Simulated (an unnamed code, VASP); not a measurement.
# One calculation of AlB3Sb4, two programs

```
B Sb Al
1.0
    -2.80828    2.80828    5.57737
     2.80828   -2.80828    5.57737
     2.80828    2.80828   -5.57737
B Sb Al
3 4 1
Direct
  0.75000 0.25000 0.50000
  0.50000 0.50000 0.00000
  0.25000 0.75000 0.50000
  0.14024 0.59422 0.00000
  0.85976 0.85976 0.45399
  0.59422 0.14024 0.00000
  0.40578 0.40578 0.54601
  0.00000 0.00000 0.00000
```

Alike in both runs: task single point; functional r2SCAN; k mesh 6 × 6 × 6; no spin polarisation.

|  | VASP | unnamed code |
| --- | --- | --- |
| version | VASP 6.6.1 | unnamed code |
| potentials or method | VASP PAW PBE potentials, release 64 (B, Sb, Al) | plane waves, PAW |
| plane-wave cutoff (eV) | 520 | 500 |
| occupations | gaussian, width 0.01 eV | fixed |
| valence electrons in the cell | 32 | 72 |

|  | VASP | unnamed code | unnamed code less VASP |
| --- | --- | --- | --- |
| gap on the k mesh at the Fermi level (eV) | 0.42 | 0.43 | +0.004 |
| pressure (GPa) | -4.2 | -4.4 | -0.26 |
| rms of the force components (eV/Å) | 0.032 | 0.029 | -0.0027 |

VASP's potentials were made for PBE, not for r2SCAN. VASP's potentials hold 32 valence electrons a cell and the unnamed code's 72, so a difference there can come from the potentials and not from the codes.

Spin-orbit coupling is off throughout.

How long it took:

- unnamed code: 25 s of wall time on 2 threads of an Arm Neoverse V1, started by `dft run input.yaml --threads 2 --pin off --max-ram 3686MiB --backend cpu --events-out ev --progress --plain --runs-dir out`.

Each time is that of a single run on a host shared with other jobs, which can slow it. A time includes anything else that the run computed. The unnamed code was a development build. These times show the scale of the cost.
